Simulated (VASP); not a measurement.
# Os (P6_3/mmc) in VASP: notebook, part 2 of 2

VASP 6.6.1. Earlier steps stand in the parts before.

## 4. Single point, PBEsol (13.34 Å³/atom)

This run uses another cell than the first one, of 13.34 Å³/atom.

INCAR reads:

```
SYSTEM = Os
  ALGO = Normal
  EDIFF = 1E-6
  ENCUT = 520
  GGA = PS
  ISIF = 2
  ISMEAR = -1
  LASPH = .True.
  LCHARG = .False.
  LREAL = .False.
  LWAVE = .False.
  NBANDS = 15
  NELM = 80
  PREC = Accurate
  SIGMA = 0.1
```

KPOINTS reads:

```
k-points
0
Gamma
  22 22 12
  0 0 0
```

POSCAR reads:

```
Os
1.0
    2.6933258832      0.0000000000      0.0000000000
   -1.3466629416      2.3324886355      0.0000000000
    0.0000000000      0.0000000000      4.2464597546
Os
2
Direct
    0.3333333333      0.6666666667      0.2500000000
    0.6666666667      0.3333333333      0.7500000000
```

Potentials or basis: VASP PAW PBE potentials, release 64 (Os).

The run is started by

```sh
$ cat potpaw_PBE.64/Os/POTCAR > POTCAR
$ mpirun -np 1 vasp_std > vasp.out
```

OUTCAR:

```text
SYSTEM = Os
   EDIFF = 1E-6
   ENCUT = 520
   GGA = PS
   ISIF = 2
   ISMEAR = -1
   LASPH = .True.
   LREAL = .False.
   NELM = 80
   PREC = Accurate

 ion  position               nearest neighbor table
   1  0.333  0.667  0.250-   2 2.63   2 2.63   2 2.63   2 2.63   2 2.63   2 2.63
   2  0.667  0.333  0.750-   1 2.63   1 2.63   1 2.63   1 2.63   1 2.63   1 2.63

  LATTYP: Found a hexagonal cell.
 ALAT       =     2.6933258832
 C/A-ratio  =     1.5766602107

  Lattice vectors:

[... 621 lines left out ...]
------------------------ aborting loop because EDIFF is reached ----------------------------------------

  FORCE on cell =-STRESS in cart. coord.  units (eV):
  Direction    XX          YY          ZZ          XY          YZ          ZX
  --------------------------------------------------------------------------------------
  -------------------------------------------------------------------------------------
  Total        3.3052678      3.3052678      3.6898352     -0.0000000     -0.0000000     -0.0000000
  in kB      198.5097241    198.5097241    221.6062996     -0.0000000     -0.0000000     -0.0000000
  external PRESSURE =     206.2085826 kB  Pullay stress =       0.0000000 kB

 VOLUME and BASIS-vectors are now :
 -----------------------------------------------------------------------------
  energy-cutoff  :      520.00
  volume of cell :       26.68
      direct lattice vectors                 reciprocal lattice vectors
     2.693325883  0.000000000  0.000000000     0.371288156  0.214363317  0.000000000
    -1.346662942  2.332488635  0.000000000     0.000000000  0.428726633  0.000000000
     0.000000000  0.000000000  4.246459755     0.000000000  0.000000000  0.235490281

 POSITION                                       TOTAL-FORCE (eV/Angst)
 -----------------------------------------------------------------------------------
     -0.00000      1.55499      1.06161        -0.000000      0.000000      0.000000
      1.34666      0.77750      3.18484         0.000000     -0.000000      0.000000
 -----------------------------------------------------------------------------------
    total drift:                               -0.000000      0.000000     -0.000000

  FREE ENERGIE OF THE ION-ELECTRON SYSTEM (eV)
  ---------------------------------------------------
  free  energy   TOTEN  =       -24.4354938243 eV

  energy  without entropy=      -24.4002466301  energy(sigma->0) =      -24.41787023
```

OSZICAR:

```text
N       E                     dE             d eps       ncg     rms          rms(c)
DAV:   1     0.104168027069E+03    0.10417E+03   -0.74819E+03 10920   0.103E+03
DAV:   2    -0.212494560165E+02   -0.12542E+03   -0.10981E+03 11102   0.332E+02
DAV:   3    -0.258775431900E+02   -0.46281E+01   -0.44893E+01 14903   0.570E+01
DAV:   4    -0.259093072143E+02   -0.31764E-01   -0.31740E-01 11768   0.478E+00
DAV:   5    -0.259094740636E+02   -0.16685E-03   -0.16684E-03 15009   0.328E-01    0.270E+01
DAV:   6    -0.247981563007E+02    0.11113E+01   -0.84536E-01 13867   0.780E+00    0.127E+01
DAV:   7    -0.244445772486E+02    0.35358E+00   -0.64167E-01 14140   0.667E+00    0.645E-01
DAV:   8    -0.244382318356E+02    0.63454E-02   -0.73793E-03 11144   0.673E-01    0.405E-01
DAV:   9    -0.244355016762E+02    0.27302E-02   -0.19314E-03 13636   0.451E-01    0.413E-02
DAV:  10    -0.244355119725E+02   -0.10296E-04   -0.62000E-05 13860   0.661E-02    0.933E-03
DAV:  11    -0.244354945860E+02    0.17386E-04   -0.38462E-06 12768   0.219E-02    0.197E-03
DAV:  12    -0.244354938243E+02    0.76174E-06   -0.91355E-08  7595   0.312E-03
   1 F= -.24435494E+02 E0= -.24417870E+02  d E =-.352472E-01
```

stdout:

```text
POSCAR found type information on POSCAR Os
 POSCAR found :  1 types and       2 ions
 scaLAPACK will be used
 -----------------------------------------------------------------------------
|                                                                             |
|                                                                             |
|     You enforced a specific xc type in the INCAR file but a different       |
|     I HOPE YOU KNOW WHAT YOU ARE DOING!                                     |
|                                                                             |
 -----------------------------------------------------------------------------

 LDA part: xc-table for (Slater+PW92), standard interpolation
 POSCAR, INCAR and KPOINTS ok, starting setup
 FFT: planning ... GRIDC
 FFT: planning ... GRID_SOFT
 FFT: planning ... GRID
 WAVECAR not read
 entering main loop
```

Wall time 76 s (1 thread of AMD EPYC 7R43 (Zen 3), shared host); peak memory 0.2 GiB.

What came out:

| Quantity | Value |
| --- | --- |
| Free energy | -24.4355 eV |
| Pressure | 20.6 GPa |
| Band gap on the k mesh | zero (bands 8 and 9 overlap by 4.23 eV) |

Stress tensor (GPa, compression positive):
```
19.85  0.00  0.00
 0.00 19.85  0.00
 0.00  0.00 22.16
```

Caveat: the cell stands under pressure; the PAW data sets were made with another functional, which shifts forces and pressure a little; spin-orbit coupling is left out, which moves the levels of the heavy elements.

## 5. Single point, PBEsol

This run uses another cell than the first one, of 13.89 Å³/atom.

INCAR reads:

```
PREC = Accurate
ENCUT = 520
EDIFF = 1E-6
ISMEAR = -1
SIGMA = 0.1
LREAL = False
LASPH = True
NELM = 80
ALGO = Normal
ISIF = 2
LWAVE = False
LCHARG = False
GGA = PS
NBANDS = 15
```

KPOINTS reads:

```
Automatic mesh
0
Gamma
  22 22 12
```

POSCAR reads:

```
Os
1.0
    2.7302253436      0.0000000000      0.0000000000
   -1.3651126718      2.3644445056      0.0000000000
    0.0000000000      0.0000000000      4.3046376656
Os
2
Direct
    0.3333333333      0.6666666667      0.2500000000
    0.6666666667      0.3333333333      0.7500000000
```

Potentials or basis: VASP PAW PBE potentials, release 64 (Os).

The run is started by

```sh
$ cat potpaw_PBE.64/Os/POTCAR > POTCAR
$ mpirun -np 1 vasp_std > vasp.out
```

OUTCAR:

```text
PREC = Accurate
   ENCUT = 520
   EDIFF = 1E-6
   ISMEAR = -1
   LREAL = False
   LASPH = True
   NELM = 80
   ISIF = 2
   GGA = PS

 ion  position               nearest neighbor table
   1  0.333  0.667  0.250-   2 2.67   2 2.67   2 2.67   2 2.67   2 2.67   2 2.67
   2  0.667  0.333  0.750-   1 2.67   1 2.67   1 2.67   1 2.67   1 2.67   1 2.67

  LATTYP: Found a hexagonal cell.
 ALAT       =     2.7302253436
 C/A-ratio  =     1.5766602107

  Lattice vectors:

[... 618 lines left out ...]
 [... further k-points ...]

------------------------ aborting loop because EDIFF is reached ----------------------------------------

  FORCE on cell =-STRESS in cart. coord.  units (eV):
  Direction    XX          YY          ZZ          XY          YZ          ZX
  --------------------------------------------------------------------------------------
  -------------------------------------------------------------------------------------
  Total        0.0434915      0.0434915      0.1888048      0.0000000      0.0000000      0.0000000
  in kB        2.5075576      2.5075576     10.8857751      0.0000000      0.0000000      0.0000000
  external PRESSURE =       5.3002968 kB  Pullay stress =       0.0000000 kB

 VOLUME and BASIS-vectors are now :
 -----------------------------------------------------------------------------
  energy-cutoff  :      520.00
  volume of cell :       27.79
      direct lattice vectors                 reciprocal lattice vectors
     2.730225344  0.000000000  0.000000000     0.366270133  0.211466160  0.000000000
    -1.365112672  2.364444506  0.000000000     0.000000000  0.422932320  0.000000000
     0.000000000  0.000000000  4.304637666     0.000000000  0.000000000  0.232307590

 POSITION                                       TOTAL-FORCE (eV/Angst)
 -----------------------------------------------------------------------------------
     -0.00000      1.57630      1.07616        -0.000000      0.000000      0.000000
      1.36511      0.78815      3.22848         0.000000     -0.000000      0.000000
 -----------------------------------------------------------------------------------
    total drift:                               -0.000000      0.000000     -0.000000

  FREE ENERGIE OF THE ION-ELECTRON SYSTEM (eV)
  ---------------------------------------------------
  free  energy   TOTEN  =       -24.5069293990 eV

  energy  without entropy=      -24.4693291975  energy(sigma->0) =      -24.48812930
```

stdout:

```text
POSCAR found type information on POSCAR Os
 POSCAR found :  1 types and       2 ions
 scaLAPACK will be used
 -----------------------------------------------------------------------------
|                                                                             |
|                                                                             |
|     You enforced a specific xc type in the INCAR file but a different       |
|     I HOPE YOU KNOW WHAT YOU ARE DOING!                                     |
|                                                                             |
 -----------------------------------------------------------------------------

 LDA part: xc-table for (Slater+PW92), standard interpolation
 POSCAR, INCAR and KPOINTS ok, starting setup
 FFT: planning ... GRIDC
 FFT: planning ... GRID_SOFT
 FFT: planning ... GRID
 WAVECAR not read
 entering main loop
```

It took 67 s on 1 thread of AMD EPYC 7R43 (Zen 3), shared host; peak memory 0.21 GiB.

What came out:

| Quantity | Value |
| --- | --- |
| Free energy | -24.5069 eV |
| Pressure | 0.5 GPa |
| Band gap on the k mesh | zero (bands 8 and 9 overlap by 3.96 eV) |

Levels at points of the mesh, in eV from the Fermi level:
| k point | band 6 | band 7 | band 8 | band 9 | band 10 | band 11 |
| --- | --- | --- | --- | --- | --- | --- |
| (0.00, 0.00, 0.00) | -2.25 | -2.25 | -1.61 | -1.61 | 0.01 | 1.70 |
| (0.50, 0.00, 0.00) | -2.60 | -1.91 | 2.04 | 2.62 | 2.76 | 4.44 |
| (0.00, 0.00, 0.50) | -3.32 | -3.32 | -3.32 | 0.90 | 0.90 | 0.90 |
| (0.50, 0.00, 0.50) | -1.25 | -0.20 | -0.20 | 2.39 | 2.39 | 3.32 |

Caveat: the PAW data sets were made with another functional, which shifts forces and pressure a little; spin-orbit coupling is left out, which moves the levels of the heavy elements.

## 6. Overview

| cell | gap on the mesh (eV) | pressure (GPa) |
| --- | --- | --- |
| a = 2.616, b = 2.616, c = 4.125 Å, angles 90.0, 90.0, 120.0°, 2 atoms | none | 78.1 |
| a = 2.655, b = 2.655, c = 4.187 Å, angles 90.0, 90.0, 120.0°, 2 atoms | none | 46.0 |
| a = 2.693, b = 2.693, c = 4.246 Å, angles 90.0, 90.0, 120.0°, 2 atoms | none | 20.6 |
| a = 2.730, b = 2.730, c = 4.305 Å, angles 90.0, 90.0, 120.0°, 2 atoms | none | 0.5 |

Alike in all rows: task single point; level PBEsol; potentials or basis VASP PAW PBE potentials, release 64 (Os); no spin polarisation; k mesh 22 × 22 × 12; cutoff (eV) 520; smearing fermi-dirac 0.1 eV.

Caveats: the PAW data sets were made with another functional, which shifts forces and pressure a little; spin-orbit coupling is left out, which moves the levels of the heavy elements; the cell stands under pressure (at least some runs); the stress differs along the axes, from 76 to 82 GPa (at least some runs).

Absolute energies hang on the potentials; compare differences alone.
